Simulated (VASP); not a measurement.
**FeGe: single point with PBE**

FeGe:

```
Ge Fe
1.0
     4.99760    0.00000    0.00000
    -2.49880    4.32805    0.00000
     0.00000    0.00000    4.11576
Ge Fe
3 3
Direct
  0.66300 0.33729 0.49181
  0.31508 0.65286 0.49058
  0.00625 0.00167 0.00717
  0.99690 0.50198 0.99386
  0.49947 0.48689 0.98554
  0.49932 0.00960 0.99758
```

This cell differs from its parent crystal: atoms moved at random.

- Program: VASP 6.6.1
- Task: single point
- Functional: PBE
- Potentials or basis: VASP PAW PBE potentials, release 64 (Ge_d, Fe)
- Cutoff: 520 eV
- k mesh: 6 × 6 × 7
- Occupations: fermi-dirac, width 0.05 eV
- Spin: collinear spin, ferromagnetic start
- Starting moments: [0.0, 0.0, 0.0, 3.0, 3.0, 3.0] μB

```
Pressure                                              : -3.3 GPa
Largest force                                         : 1.103 eV/Å
Net moment                                            : 4.30 μB per cell
Site moments                                          : Ge -0.05, -0.06, -0.09; Fe +1.48, +1.51, +1.55 μB
Valence electrons inside the program's atomic spheres : Ge 12.38, 12.34, 12.33; Fe 7.39, 7.38, 7.35
```

Forces in eV/Å, atoms in the order of the input:
```
Ge   0.124 -0.174  0.068
Ge   0.314  0.336  0.150
Ge  -0.582 -0.170 -0.221
Fe   0.315 -0.065 -0.058
Fe  -0.643  0.878  0.179
Fe   0.472 -0.804 -0.119
```

Stress tensor (GPa, compression positive):
```
-2.55  0.12 -0.03
 0.12 -3.28  0.02
-0.03  0.02 -3.98
```

Levels at points of the mesh, in eV from the Fermi level:
Spin up:
```tsv
k point	band 34	band 35	band 36	band 37	band 38	band 39
(0.00, 0.00, 0.00)	-1.29	-0.31	0.18	1.14	1.22	2.62
(0.50, 0.00, 0.00)	0.38	0.53	0.91	1.28	1.66	2.93
(0.00, 0.50, 0.00)	0.27	0.43	0.84	1.39	1.66	2.81
(0.50, 0.50, 0.00)	0.39	0.42	0.86	1.35	1.67	2.88
```
Spin down:
```tsv
k point	band 29	band 30	band 31	band 32	band 33	band 34
(0.00, 0.00, 0.00)	-1.37	0.25	0.31	0.39	0.52	0.59
(0.50, 0.00, 0.00)	-0.81	-0.35	-0.27	0.25	0.56	1.38
(0.00, 0.50, 0.00)	-0.74	-0.37	-0.33	0.22	0.48	1.34
(0.50, 0.50, 0.00)	-0.81	-0.32	-0.30	0.24	0.53	1.34
```

It took 6.8 min on 2 MPI ranks on AMD EPYC 9R45 96-Core Processor (Zen 5), with other jobs on the host, peak memory 0.75 GiB a rank.

Caveat: the cell differs from its parent crystal (atoms moved at random); the cell stands under tension; forces of over 1 eV/Å act on the atoms, so gaps and moduli don't describe the material at rest.
